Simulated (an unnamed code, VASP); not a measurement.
# Mg: VASP beside the unnamed code

```
Mg
1.0
     0.00000    3.15382    3.15382
     3.15382    0.00000    3.15382
     3.15382    3.15382    0.00000
Mg
2
Direct
  0.12500 0.12500 0.12500
  0.87500 0.87500 0.87500
```

Alike in both runs: task relaxation of cell and atoms; functional r2SCAN; k mesh 9 × 9 × 9; occupations fermi-dirac, width 0.1 eV; no spin polarisation.

|  | VASP | unnamed code |
| --- | --- | --- |
| version | VASP 6.6.1 | unnamed code |
| potentials or method | VASP PAW PBE potentials, release 64 (Mg), cutoff 600 eV | plane waves (500 eV) with PAW, scalar-relativistic |
| valence electrons in the cell | 4 | 20 |

VASP gave:

* relaxed volume (Å³/atom): 39.96
* relaxed cell length with the largest relative difference (Å): 4.835

Problem. Which values does the unnamed code return?

Solution. Relaxed volume (Å³/atom): 40.41; relaxed cell length with the largest relative difference (Å): 4.853.

VASP's potentials were made for PBE, not for r2SCAN. VASP's potentials hold 4 valence electrons a cell and the unnamed code's 20, so a difference there can come from the potentials and not from the codes.

Noted on VASP's run: the volume moved by over 15 %.

Run times:

|  | VASP | unnamed code |
| --- | --- | --- |
| wall time | not given | 33 s |
| run on | 1 core | 1 thread |
| processor | AMD EPYC 7R43 (Zen 3) | Intel Xeon Platinum 8259CL (Skylake/Cascade Lake) |
| launch command | `mpirun -np 1 vasp_std > vasp.out` | `dft run input.yaml --threads 1 --pin off --max-ram 3584MiB --backend cpu --events-out ev --progress --plain --runs-dir out` |

Each time is that of a single run on a host shared with other jobs, which can slow it. The unnamed code's time covers its whole relaxation, of 5 steps. The unnamed code was a development build.
